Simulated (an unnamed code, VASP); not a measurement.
## Ge in VASP and in the unnamed code

```
Ge
1.0
     8.46516    0.00000    0.00000
     0.00000    3.98270    0.00000
     0.00000    0.00000    5.10652
Ge
8
Direct
  0.15726 0.25000 0.52971
  0.34274 0.75000 0.02971
  0.65726 0.25000 0.97029
  0.84274 0.75000 0.47029
  0.06282 0.75000 0.82955
  0.43718 0.25000 0.32955
  0.56282 0.75000 0.67045
  0.93718 0.25000 0.17045
```

Alike in both runs: functional PBE; k mesh 2 × 6 × 4; occupations gaussian, width 0.1 eV; no spin polarisation.

The unnamed code relaxed the structure, and its values are those at the end. VASP's run is a single point on that final structure, the one shown.

|  | VASP | unnamed code |
| --- | --- | --- |
| version | VASP 6.6.1 | unnamed code |
| potentials or method | VASP PAW PBE potentials, release 64 (Ge_d) | scalar-relativistic, plane waves, PAW |
| plane-wave cutoff (eV) | 520 | 420 |
| valence electrons in the cell | 112 | 112 |

```csv
,VASP,unnamed code,unnamed code less VASP
gap on the k mesh at the Fermi level (eV),none,none,-
pressure (GPa),0.0,0.0,-0.01
rms of the force components (eV/Å),0.008,0.007,-0.0007
```

A gap of «none» marks a metal or a gap that the smearing closes.

The k mesh is coarse, so the values compare programs but aren't converged.

How long it took:

|  | VASP | unnamed code |
| --- | --- | --- |
| wall time | not given | 197 s |
| run on | 1 core | 1 thread |
| processor | Intel Xeon 8259CL | Intel Xeon Platinum 8488C (Sapphire Rapids) |
| launch command | `mpirun -np 1 vasp_std > vasp.out` | `dft run input.yaml --threads 1 --pin off --max-ram 2560MiB --backend cpu --events-out ev --progress --plain --runs-dir out` |

Each run was timed once on a host shared with other jobs, which can slow it. The unnamed code's time covers its whole relaxation, of 12 steps. The unnamed code was a development build. These times show the scale of the cost.
